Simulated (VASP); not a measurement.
# Ca (Fm-3m) in VASP: single point with LDA

Aim: the single point of Ca with LDA.

All numbers are computed with VASP 6.6.1; they aren't measurements. Logs are shortened: lines on timing, memory, paths and dates and some standing lists are left out, and cuts for length are marked.

## (1) The cell of the first run

The structure is cubic, space group Fm-3m (No. 225). The conventional cell has a = 5.374 Å, b = 5.374 Å, c = 5.374 Å, α = 90.00°, β = 90.00°, γ = 90.00°. Within 5.0 Å of Ca (site symmetry m-3m) lie 12 Ca at 3.80 Å.

## (2) Single point, LDA

The input, INCAR:

```
SYSTEM = Ca
ALGO     = Normal         ! electronic algorithm
EDIFF    = 1E-6           ! SCF threshold, eV
ENCUT    = 500            ! plane-wave cutoff, eV
GGA      = CA             ! functional
GGA_COMPAT= .FALSE.      
ISIF     = 2              ! what is computed and relaxed
ISMEAR   = 0              ! smearing method
LASPH    = .TRUE.         ! aspherical terms in the spheres
LCHARG   = .FALSE.        ! write CHGCAR
LREAL    = .FALSE.        ! projectors in reciprocal space
LWAVE    = .FALSE.        ! write WAVECAR
NBANDS   = 11             ! bands
NELM     = 120            ! most SCF steps
PREC     = Accurate       ! precision mode
SIGMA    = 0.1            ! smearing width, eV
```

The input, KPOINTS:

```
k-points
0
G
  15 15 15
  0 0 0
```

The input, POSCAR:

```
Ca
1.0
    0.0000000000      2.6870059428      2.6870059428
    2.6870059428      0.0000000000      2.6870059428
    2.6870059428      2.6870059428      0.0000000000
Ca
1
Direct
    0.0000000000      0.0000000000      0.0000000000
```

Potentials or basis: VASP PAW LDA potentials, release 64 (Ca_sv).

Command:

```
> cat potpaw_LDA.64/Ca_sv/POTCAR > POTCAR
> mpirun -np 1 vasp_std > vasp.out
```

OUTCAR:

```text
SYSTEM = Ca
   EDIFF = 1E-6
   ENCUT = 500
   GGA = CA
   ISIF = 2
   ISMEAR = 0
   LASPH = .TRUE.
   LREAL = .FALSE.
   NELM = 120
   PREC = Accurate

 ion  position               nearest neighbor table
   1  0.000  0.000  0.000-

  LATTYP: Found a face centered cubic cell.
 ALAT       =     5.3740118856

  Lattice vectors:

 A1 = (   0.0000000000,   2.6870059428,   2.6870059428)
 A2 = (   2.6870059428,   0.0000000000,   2.6870059428)
 A3 = (   2.6870059428,   2.6870059428,   0.0000000000)

Analysis of symmetry for initial positions (statically):
=====================================================================
 Subroutine PRICEL returns:
 Original cell was already a primitive cell.

 Routine SETGRP: Setting up the symmetry group for a
 face centered cubic supercell.

 Subroutine GETGRP returns: Found 48 space group operations
 (whereof 48 operations were pure point group operations)
 out of a pool of 48 trial point group operations.

The static configuration has the point symmetry O_h .

Analysis of symmetry for dynamics (positions and initial velocities):
=====================================================================
 Subroutine PRICEL returns:
 Original cell was already a primitive cell.

 Routine SETGRP: Setting up the symmetry group for a
 face centered cubic supercell.

 Subroutine GETGRP returns: Found 48 space group operations
 (whereof 48 operations were pure point group operations)
 out of a pool of 48 trial point group operations.

The dynamic configuration has the point symmetry O_h .

 Subroutine INISYM returns: Found 48 space group operations
 (whereof 48 operations are pure point group operations),
 and found     1 'primitive' translations

----------------------------------------------------------------------------------------

                                     Primitive cell

  volume of cell :      38.8004

  direct lattice vectors                    reciprocal lattice vectors
     0.000000000  2.687005943  2.687005943    -0.186080720  0.186080720  0.186080720
     2.687005943  0.000000000  2.687005943     0.186080720 -0.186080720  0.186080720
     2.687005943  2.687005943  0.000000000     0.186080720  0.186080720 -0.186080720

  length of vectors
     3.800000246  3.800000246  3.800000246     0.322301261  0.322301261  0.322301261

  position of ions in fractional coordinates (direct lattice)
     0.000000000  0.000000000  0.000000000

  ion indices of the primitive-cell ions
   primitive index   ion index
                 1           1

----------------------------------------------------------------------------------------

 KPOINTS: k-points

Automatic generation of k-mesh.
 Grid dimensions read from file:
 generate k-points for:   15   15   15

 Generating k-lattice:

  Cartesian coordinates                     Fractional coordinates (reciprocal lattice)
    -0.012405381  0.012405381  0.012405381     0.066666667  0.000000000  0.000000000
     0.012405381 -0.012405381  0.012405381     0.000000000  0.066666667  0.000000000
     0.012405381  0.012405381 -0.012405381     0.000000000  0.000000000  0.066666667

  Length of vectors
     0.021486751  0.021486751  0.021486751

  Shift w.r.t. Gamma in fractional coordinates (k-lattice)
     0.000000000  0.000000000  0.000000000

 Subroutine IBZKPT returns following result:
 ===========================================

 Found    120 irreducible k-points:

 Following reciprocal coordinates:
            Coordinates               Weight
  0.000000  0.000000  0.000000      1.000000
  0.066667  0.000000  0.000000      8.000000
  0.133333  0.000000  0.000000      8.000000
  0.200000  0.000000  0.000000      8.000000
  0.266667  0.000000  0.000000      8.000000
  0.333333  0.000000  0.000000      8.000000
[... 16 lines left out ...]
  0.133333  0.133333  0.000000      6.000000
  0.200000  0.133333  0.000000     24.000000
 [... further k-points ...]
   k-points           NKPTS =    120   k-points in BZ     NKDIM =    120   number of bands    NBANDS=     11
   number of dos      NEDOS =    301   number of ions     NIONS =      1
   total plane-waves  NPLWV =  21952
   dimension x,y,z NGX =    28 NGY =   28 NGZ =   28
   dimension x,y,z NGXF=    56 NGYF=   56 NGZF=   56
   ions per type =               1
   NGX,Y,Z   is equivalent  to a cutoff of  12.25, 12.25, 12.25 a.u.
   NGXF,Y,Z  is equivalent  to a cutoff of  24.50, 24.50, 24.50 a.u.
 SYSTEM =  Ca
   PREC   = accura    normal or accurate (medium, high low for compatibility)
   ISTART =      0    job   : 0-new  1-cont  2-samecut
   ICHARG =      2    charge: 1-file 2-atom 10-const
   ISPIN  =      1    spin polarized calculation?
   LNONCOLLINEAR =      F non collinear calculations
   LSORBIT =      F    spin-orbit coupling
   LASPH  =      T    aspherical Exc in radial PAW
   ENCUT  =  500.0 eV  36.75 Ry    6.06 a.u.   6.93  6.93  6.93*2*pi/ulx,y,z
   NELM   =    120;   NELMIN=  2; NELMDL= -5     # of ELM steps
   EDIFF  = 0.1E-05   stopping-criterion for ELM
   LREAL  =      F    real-space projection
   EDIFFG = 0.1E-04   stopping-criterion for IOM
   NSW    =      0    number of steps for IOM
   IBRION =     -1    ionic relax: 0-MD 1-quasi-New 2-CG
   NFREE  =      0    steps in history (QN), initial steepest desc. (CG)
   ISIF   =      2    stress and relaxation
   ISYM   =      2    0-nonsym 1-usesym 2-fastsym
   POTIM  = 0.5000    time-step for ionic-motion
   TEBEG  =    0.0;   TEEND  =   0.0 temperature during run
   PSTRESS=    0.0 pullay stress
   NELECT =      10.0000    total number of electrons
   NUPDOWN=      -1.0000    fix difference up-down
   EMIN   =  10.00;   EMAX   =-10.00  energy-range for DOS
   EFERMI =   0.00;   METHOD = LEGACY
   ISMEAR =     0;   SIGMA  =   0.10  broadening in eV -4-tet -1-fermi 0-gaus
   EFERMI_NEDOS =   21; number of points for ismear=-14 and -15
   IALGO  =     38    algorithm
   IMIX   =      4    mixing-type and parameters
     AMIX     =   0.40;   BMIX     =  1.00
     AMIX_MAG =   1.60;   BMIX_MAG =  1.00
  volume/ion in A,a.u.               =      38.80       261.84
  Fermi-wavevector in a.u.,A,eV,Ry     =   1.041828  1.968770 14.767852  1.085406
  Thomas-Fermi vector in A             =   2.176467
   LORBIT       =      0    0 simple, 1 ext, 2 COOP (PROOUT), +10 PAW based schemes
   GGA     = CA    functional components
   LHFCALC =     F    Hartree Fock is set to
   AEXX    =    0.0000 exact exchange contribution
   IVDW    =     0    specifies the selected vdW correction
   LEPSILON=     F    determine dielectric tensor
   LRPA    =     F    only Hartree local field effects (RPA)
 non-spin polarized calculation
 Gauss-broadening in eV      SIGMA  =   0.10
  energy-cutoff  :      500.00
  volume of cell :       38.80
 maximum number of plane-waves:      1002
   NGX = 13   NGY = 13   NGZ = 13

 number of electron      10.0000002 magnetization

 Free energy of the ion-electron system (eV)
  ---------------------------------------------------
  ext. energy  EPLUGINS =         0.00000000
  ---------------------------------------------------
  free energy    TOTEN  =        -2.20745055 eV

  energy without entropy =       -2.19961867  energy(sigma->0) =       -2.20353461

 E-fermi :   2.1314     XC(G=0):  -8.2400

 val. band max:        2.1192630761   @ k =  -0.4000   0.2667   0.0667
 cond. band min:       2.1392563527   @ k =  -0.3333   0.4000   0.0667
 fundamental gap:      0.0199932765
 Fermi energy:         2.1313903102

 k-point     1 :       0.0000    0.0000    0.0000
  band No.  band energies     occupation
      1     -39.2501      2.00000
      2     -20.4446      2.00000
      3     -20.4446      2.00000
      4     -20.4446      2.00000
      5      -2.0440      2.00000
      6       4.4446      0.00000
      7       4.4446      0.00000
      8       4.4446      0.00000
      9       5.6226      0.00000
     10       5.6226      0.00000
     11      11.6960      0.00000

 k-point     2 :       0.0667    0.0000    0.0000
  band No.  band energies     occupation
      1     -39.2491      2.00000
      2     -20.4533      2.00000
      3     -20.4458      2.00000
      4     -20.4458      2.00000
      5      -1.9617      2.00000
      6       4.3578      0.00000
      7       4.4773      0.00000
      8       4.4773      0.00000
      9       5.5939      0.00000
     10       5.5939      0.00000
     11      11.8093      0.00000

 k-point     3 :       0.1333    0.0000    0.0000
  band No.  band energies     occupation
      1     -39.2465      2.00000
      2     -20.4777      2.00000
      3     -20.4491      2.00000
      4     -20.4491      2.00000
      5      -1.7190      2.00000
      6       4.1224      0.00000
      7       4.5554      0.00000
      8       4.5554      0.00000
      9       5.5374      0.00000
     10       5.5374      0.00000
     11      11.8758      0.00000

 k-point     4 :       0.2000    0.0000    0.0000
  band No.  band energies     occupation
      1     -39.2426      2.00000
      2     -20.5135      2.00000
      3     -20.4539      2.00000
      4     -20.4539      2.00000
      5      -1.3289      2.00000
      6       3.7916      0.00000
      7       4.6124      0.00000
      8       4.6124      0.00000
      9       5.5401      0.00000
     10       5.5401      0.00000
     11      10.8635      0.00000

 k-point     5 :       0.2667    0.0000    0.0000
  band No.  band energies     occupation
      1     -39.2381      2.00000
      2     -20.5541      2.00000
      3     -20.4594      2.00000
      4     -20.4594      2.00000
      5      -0.8139      2.00000
      6       3.4113      0.00000
      7       4.5790      0.00000
      8       4.5790      0.00000
      9       5.6854      0.00000
     10       5.6854      0.00000
     11       9.7967      0.00000
[... 211 lines left out ...]
 k-point    21 :      -0.1333    0.0667    0.0000
  band No.  band energies     occupation
      1     -39.2446      2.00000
      2     -20.4920      2.00000
      3     -20.4573      2.00000
      4     -20.4490      2.00000
      5      -1.5341      2.00000
      6       3.9741      0.00000
      7       4.5583      0.00000
      8       4.6383      0.00000
      9       5.3640      0.00000
     10       5.6532      0.00000
     11      11.6217      0.00000

 k-point    22 :      -0.0667    0.0667    0.0000
  band No.  band energies     occupation
      1     -39.2476      2.00000
      2     -20.4654      2.00000
      3     -20.4509      2.00000
      4     -20.4462      2.00000
      5      -1.8260      2.00000
      6       4.2270      0.00000
      7       4.5160      0.00000
      8       4.5349      0.00000
      9       5.4818      0.00000
     10       5.6245      0.00000
     11      11.9635      0.00000

 k-point    23 :       0.1333    0.1333    0.0000
  band No.  band energies     occupation
      1     -39.2453      2.00000
      2     -20.4768      2.00000
      3     -20.4564      2.00000
      4     -20.4564      2.00000
      5      -1.6120      2.00000
      6       4.0333      0.00000
      7       4.6288      0.00000
      8       4.6288      0.00000
      9       5.1944      0.00000
     10       5.7377      0.00000
     11      12.2549      0.00000

 k-point    24 :       0.2000    0.1333    0.0000
  band No.  band energies     occupation
      1     -39.2424      2.00000
      2     -20.5001      2.00000
      3     -20.4625      2.00000
      4     -20.4609      2.00000
      5      -1.3259      2.00000
      6       3.8127      0.00000
      7       4.6772      0.00000
      8       4.7236      0.00000
      9       5.0613      0.00000
     10       5.7934      0.00000
     11      11.8102      0.00000

 [... further k-points ...]

------------------------ aborting loop because EDIFF is reached ----------------------------------------

  FORCE on cell =-STRESS in cart. coord.  units (eV):
  Direction    XX          YY          ZZ          XY          YZ          ZX
  --------------------------------------------------------------------------------------
  -------------------------------------------------------------------------------------
  Total       -0.0965180     -0.0965180     -0.0965180      0.0000000     -0.0000000      0.0000000
  in kB       -3.9855017     -3.9855017     -3.9855017      0.0000000     -0.0000000      0.0000000
  external PRESSURE =      -3.9855017 kB  Pullay stress =       0.0000000 kB

 VOLUME and BASIS-vectors are now :
 -----------------------------------------------------------------------------
  energy-cutoff  :      500.00
  volume of cell :       38.80
      direct lattice vectors                 reciprocal lattice vectors
     0.000000000  2.687005943  2.687005943    -0.186080720  0.186080720  0.186080720
     2.687005943  0.000000000  2.687005943     0.186080720 -0.186080720  0.186080720
     2.687005943  2.687005943  0.000000000     0.186080720  0.186080720 -0.186080720

 POSITION                                       TOTAL-FORCE (eV/Angst)
 -----------------------------------------------------------------------------------
      0.00000      0.00000      0.00000         0.000000      0.000000      0.000000
 -----------------------------------------------------------------------------------
    total drift:                               -0.000000     -0.000000     -0.000000

  FREE ENERGIE OF THE ION-ELECTRON SYSTEM (eV)
  ---------------------------------------------------
  free  energy   TOTEN  =        -2.2074505472 eV

  energy  without entropy=       -2.1996186691  energy(sigma->0) =       -2.20353461
```

Run time: 41 s. Hardware: 1 thread of Intel Xeon 8481C, shared host; peak memory 0.17 GiB.

What came out:

```
Free energy            : -2.2075 eV
Pressure               : -0.4 GPa
Band gap on the k mesh : zero (bands 5 and 6 overlap by 0.13 eV)
```

Levels at points of the mesh, in eV from the Fermi level:
| k point | band 1 | band 2 | band 3 | band 4 | band 5 | band 6 | band 7 | band 8 | band 9 | band 10 |
| --- | --- | --- | --- | --- | --- | --- | --- | --- | --- | --- |
| (0.00, 0.00, 0.00) | -41.38 | -22.58 | -22.58 | -22.58 | -4.18 | 2.31 | 2.31 | 2.31 | 3.49 | 3.49 |
